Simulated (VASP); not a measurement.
# LiCu (P4/mmm) in VASP: a series of runs, part 2 of 2

VASP 6.6.1. The steps go on from the part before.

### Step 3. Single point, PBE

This run uses another cell than the first one, of 12.90 Å³/atom.

Input file INCAR:

```
ALGO = Normal
EDIFF = 1E-6
ENCUT = 880
GGA = PE
GGA_COMPAT = False
ISIF = 2
ISMEAR = 0
LASPH = True
LCHARG = True
LELF = True
LREAL = False
LVHAR = True
LWAVE = False
NBANDS = 18
NELM = 120
PREC = Accurate
SIGMA = 0.1
```

Input file KPOINTS:

```
k-points
0
Gamma
  20 20 16
```

Input file POSCAR:

```
LiCu
1.0
    2.5788216528      0.0000000000      0.0000000000
    0.0000000000      2.5788216528      0.0000000000
    0.0000000000      0.0000000000      3.8789831684
Li Cu
1 1
Direct
    0.5000000000      0.5000000000      0.5000000000
    0.0000000000      0.0000000000      0.0000000000
```

Potentials or basis: VASP PAW PBE potentials, release 64 (Li_sv, Cu_sv_GW).

Launch:

```sh
$ cat potpaw_PBE.64/Li_sv/POTCAR potpaw_PBE.64/Cu_sv_GW/POTCAR > POTCAR
$ mpirun -np 1 vasp_std > vasp.out
```

Wall time 9.5 min (1 thread of Intel Xeon Platinum 8488C (Sapphire Rapids), shared host); peak memory 0.79 GiB.

Results (log left out):

| Item | Value |
| --- | --- |
| Free energy | -5.7490 eV |
| Pressure | -0.2 GPa |
| Band gap on the k mesh | zero (bands 11 and 12 overlap by 6.68 eV) |

Levels at points of the mesh, in eV from the Fermi level:
| k point | band 9 | band 10 | band 11 | band 12 | band 13 | band 14 |
| --- | --- | --- | --- | --- | --- | --- |
| (0.00, 0.00, 0.00) | -2.14 | -2.14 | -1.77 | 1.09 | 6.38 | 12.80 |
| (0.50, 0.00, 0.00) | -2.31 | -2.05 | -0.70 | -0.07 | 7.09 | 8.31 |
| (0.50, 0.50, 0.00) | -2.47 | -1.37 | 2.24 | 2.24 | 5.48 | 9.06 |
| (0.00, 0.00, 0.50) | -2.60 | -2.17 | -2.17 | -1.77 | 14.93 | 14.98 |
| (0.50, 0.00, 0.50) | -2.28 | -2.07 | -0.49 | -0.29 | 2.00 | 6.33 |
| (0.50, 0.50, 0.50) | -2.17 | -1.37 | 4.86 | 4.86 | 5.88 | 5.88 |

### Step 4. Single point, PBE (13.29 Å³/atom)

This run uses another cell than the first one, of 13.29 Å³/atom.

Input file INCAR:

```
SYSTEM = LiCu
PREC     = Accurate       ! precision mode
ENCUT    = 880            ! plane-wave cutoff, eV
EDIFF    = 1E-6           ! SCF threshold, eV
ISMEAR   = 0              ! smearing method
SIGMA    = 0.1            ! smearing width, eV
LREAL    = .FALSE.        ! projectors in reciprocal space
LASPH    = .TRUE.         ! aspherical terms in the spheres
NELM     = 120            ! most SCF steps
ALGO     = Normal         ! electronic algorithm
ISIF     = 2              ! what is computed and relaxed
LWAVE    = .FALSE.        ! write WAVECAR
LCHARG   = .TRUE.         ! write CHGCAR
GGA      = PE             ! functional
LELF     = .TRUE.         ! ELF
LVHAR    = .TRUE.       
NBANDS   = 18             ! bands
GGA_COMPAT= .FALSE.
```

Input file KPOINTS:

```
regular mesh
0
G
  20 20 16
  0 0 0
```

Input file POSCAR:

```
LiCu
1.0
    2.6043562011      0.0000000000      0.0000000000
    0.0000000000      2.6043562011      0.0000000000
    0.0000000000      0.0000000000      3.9173914402
Li Cu
1 1
Direct
    0.5000000000      0.5000000000      0.5000000000
    0.0000000000      0.0000000000      0.0000000000
```

Potentials or basis: VASP PAW PBE potentials, release 64 (Li_sv, Cu_sv_GW).

Launch:

```sh
$ cat potpaw_PBE.64/Li_sv/POTCAR potpaw_PBE.64/Cu_sv_GW/POTCAR > POTCAR
$ mpirun -np 1 vasp_std > vasp.out
```

OUTCAR:

```text
SYSTEM = LiCu
   PREC = Accurate
   ENCUT = 880
   EDIFF = 1E-6
   ISMEAR = 0
   LREAL = .FALSE.
   LASPH = .TRUE.
   NELM = 120
   ISIF = 2
   GGA = PE

 ion  position               nearest neighbor table
   1  0.500  0.500  0.500-
   2  0.000  0.000  0.000-

  LATTYP: Found a simple tetragonal cell.
 ALAT       =     2.6043562011
 C/A-ratio  =     1.5041688378

  Lattice vectors:

 A1 = (   2.6043562011,   0.0000000000,   0.0000000000)
 A2 = (   0.0000000000,   2.6043562011,   0.0000000000)
[... 190 lines left out ...]
      5     -41.6144      2.00000
      6      -2.6163      2.00000
[... 481 lines left out ...]
      5     -41.5984      2.00000
      6      -1.6044      2.00000
[... 10 lines left out ...]
     17      20.7756      0.00000
     18      23.9949      0.00000

 [... further k-points ...]
[... 5 lines left out ...]
  --------------------------------------------------------------------------------------
  -------------------------------------------------------------------------------------
  Total       -0.2854214     -0.2854214     -0.2708935      0.0000000      0.0000000      0.0000000
  in kB      -17.2107344    -17.2107344    -16.3347131      0.0000000      0.0000000      0.0000000
  external PRESSURE =     -16.9187273 kB  Pullay stress =       0.0000000 kB

 VOLUME and BASIS-vectors are now :
 -----------------------------------------------------------------------------
  energy-cutoff  :      880.00
  volume of cell :       26.57
      direct lattice vectors                 reciprocal lattice vectors
     2.604356201  0.000000000  0.000000000     0.383972054  0.000000000  0.000000000
     0.000000000  2.604356201  0.000000000     0.000000000  0.383972054  0.000000000
     0.000000000  0.000000000  3.917391440     0.000000000  0.000000000  0.255271911

 POSITION                                       TOTAL-FORCE (eV/Angst)
 -----------------------------------------------------------------------------------
      1.30218      1.30218      1.95870         0.000000      0.000000      0.000000
      0.00000      0.00000      0.00000         0.000000      0.000000      0.000000
 -----------------------------------------------------------------------------------
    total drift:                               -0.000000      0.000000     -0.000000

  FREE ENERGIE OF THE ION-ELECTRON SYSTEM (eV)
  ---------------------------------------------------
  free  energy   TOTEN  =        -5.7450278783 eV

  energy  without entropy=       -5.7413581561  energy(sigma->0) =       -5.74319302
```

OSZICAR:

```text
N       E                     dE             d eps       ncg     rms          rms(c)
DAV:   1     0.289951084594E+03    0.28995E+03   -0.17950E+04 29114   0.406E+03
DAV:   2     0.182148530765E+02   -0.27174E+03   -0.26321E+03 31184   0.897E+02
DAV:   3    -0.482156808616E+01   -0.23036E+02   -0.22543E+02 35648   0.313E+02
DAV:   4    -0.729316668057E+01   -0.24716E+01   -0.24410E+01 39672   0.662E+01
DAV:   5    -0.740480195718E+01   -0.11164E+00   -0.11115E+00 33272   0.910E+00    0.121E+01
DAV:   6    -0.960227963651E+01   -0.21975E+01   -0.46233E+01 33360   0.346E+02    0.132E+01
DAV:   7    -0.580996335315E+01    0.37923E+01   -0.12181E+01 32220   0.182E+02    0.230E+00
DAV:   8    -0.574894772064E+01    0.61016E-01   -0.57725E-01 36064   0.353E+01    0.843E-01
DAV:   9    -0.574737204219E+01    0.15757E-02   -0.58374E-02 35352   0.997E+00    0.388E-01
DAV:  10    -0.574503472755E+01    0.23373E-02   -0.77970E-03 35648   0.427E+00    0.485E-02
DAV:  11    -0.574505227129E+01   -0.17544E-04   -0.42268E-04 37066   0.775E-01    0.398E-02
DAV:  12    -0.574503006409E+01    0.22207E-04   -0.52731E-05 35284   0.329E-01    0.125E-02
DAV:  13    -0.574502791769E+01    0.21464E-05   -0.45835E-06 22668   0.984E-02    0.356E-03
DAV:  14    -0.574502787833E+01    0.39355E-07   -0.10611E-06 16062   0.418E-02
   1 F= -.57450279E+01 E0= -.57431930E+01  d E =-.366972E-02
```

stdout:

```text
POSCAR found type information on POSCAR LiCu
 POSCAR found :  2 types and       2 ions
 scaLAPACK will be used
 LDA part: xc-table for (Slater+PW92), standard interpolation
 POSCAR, INCAR and KPOINTS ok, starting setup
 FFT: planning ... GRIDC
 FFT: planning ... GRID_SOFT
 FFT: planning ... GRID
 WAVECAR not read
 entering main loop
```

Run time: 9.9 min. Hardware: 1 thread of Intel Xeon Platinum 8259CL at 2.50GHz (Skylake/Cascade Lake), shared host; peak memory 0.8 GiB.

Results:

| Property | Result |
| --- | --- |
| Free energy | -5.7450 eV |
| Pressure | -1.7 GPa |
| Band gap on the k mesh | zero (bands 11 and 12 overlap by 6.57 eV) |

Stress tensor (GPa, compression positive):
```
-1.72  0.00  0.00
 0.00 -1.72  0.00
 0.00  0.00 -1.63
```

### Step 5. The runs side by side

| cell | gap on the mesh (eV) | pressure (GPa) |
| --- | --- | --- |
| a = 2.536, b = 2.536, c = 3.769 Å, 2 atoms | none | 3.4 |
| a = 2.579, b = 2.579, c = 3.879 Å, 2 atoms | none | -0.2 |
| a = 2.604, b = 2.604, c = 3.917 Å, 2 atoms | none | -1.7 |

Alike in all rows: task single point; level PBE; potentials or basis VASP PAW PBE potentials, release 64 (Li_sv, Cu_sv_GW); no spin polarisation; k mesh 20 × 20 × 16; cutoff (eV) 880; smearing gaussian 0.1 eV.

Caveats: the cell stands under pressure (at least some runs).

Total energies depend on the potentials used, so only differences within one code and one set of settings carry meaning.
